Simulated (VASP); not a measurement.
The system is LiCl.

```
Li Cl
1.0
     0.00000    2.54212    2.54212
     2.54212    0.00000    2.54212
     2.54212    2.54212    0.00000
Li Cl
1 1
Direct
  0.00000 0.00000 0.00000
  0.50000 0.50000 0.50000
```

Base run:

| Quantity | Value |
| --- | --- |
| Program | VASP 6.6.1 |
| Functional | PBE |
| Potentials or basis | VASP PAW PBE potentials, release 64 (Li_sv, Cl) |
| Cutoff | 750 eV |
| k mesh | 8 × 8 × 8 |
| Occupations | gaussian, width 0.1 eV |
| Spin | no spin polarisation |

Its results: band gap on the k mesh 6.49 eV; pressure 1.3 GPa.

The run is repeated on the same cell with these changes: dispersion from none to D3(BJ). What comes out?

Band gap on the k mesh 6.49 eV; pressure -1.1 GPa.

Dispersion adds attraction, which lowers the pressure at fixed volume and, as a term added to the energy, leaves the levels alone.

Caveats: three body term missing (at least some runs).

A k mesh can miss the band edges.

Wall time of the runs with 2 atoms in the input: PBE+D3(BJ) single point, 9.6 s; PBE single point, 9.7 s. They ran on one MPI rank of AMD EPYC 9R45 (Zen 5). Launch command: `mpirun -np 1 vasp_std > vasp.out`. This isn't a like-for-like benchmark. The hosts were shared with other jobs, which can slow a run.
